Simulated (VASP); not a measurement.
Wanted: the native input for a VASP 6.6.1 run.

```
Task                   : single point
Functional             : PBEsol
Potentials or basis    : VASP PAW PBE potentials, release 64 (Sr_sv, Cl)
Cutoff                 : 520 eV
k mesh                 : 6 × 6 × 1
Occupations            : fermi-dirac, width 0.02 eV
Spin                   : no spin polarisation
Dipole correction      : yes
Further INCAR settings : ALGO = Normal; EDIFF = 1e-06; NBANDS = 19
```

The structure of SrCl2 lies in POSCAR:

```
SrCl2
1.0
    4.3820479263      0.0000000000      0.0000000000
   -2.1910239632      3.7949648248      0.0000000000
    0.0000000000      0.0000000000     30.6433977160
Sr Cl
1 2
Direct
    0.0000000000      0.0000000000      0.2937011125
    0.3333333333      0.6666666667      0.3386785891
    0.6666666667      0.3333333333      0.2487236359
```

These files were run (other wordings do the same):

INCAR

```
SYSTEM = SrCl2
  PREC = Accurate
  ENCUT = 520
  EDIFF = 1E-6
  ISMEAR = -1
  SIGMA = 0.02
  LREAL = .FALSE.
  LASPH = .TRUE.
  NELM = 80
  ALGO = Normal
  ISIF = 2
  LWAVE = .FALSE.
  LCHARG = .FALSE.
  LDIPOL = .TRUE.
  IDIPOL = 3
  DIPOL = 0.5 0.5 0.294
  GGA = PS
  NBANDS = 19
```

KPOINTS

```
regular mesh
0
G
  6 6 1
  0 0 0
```

Potentials or basis: VASP PAW PBE potentials, release 64 (Sr_sv, Cl).

Run with:

```sh
$ cat potpaw_PBE.64/Sr_sv/POTCAR potpaw_PBE.64/Cl/POTCAR > POTCAR
$ mpirun -np 1 vasp_std > vasp.out
```

Results of the run:

| Property | Result |
| --- | --- |
| Largest force | 0.027 eV/Å |
| Band gap on the k mesh | 5.85 eV, indirect (least direct gap 5.95 eV) |

Caveat: the PAW data sets were made with another functional, which shifts forces and pressure a little.

Wall time 89 s on 1 thread of Intel(R) Xeon(R) 6975P-C (Granite Rapids), with other jobs on the host, peak memory 0.65 GiB.
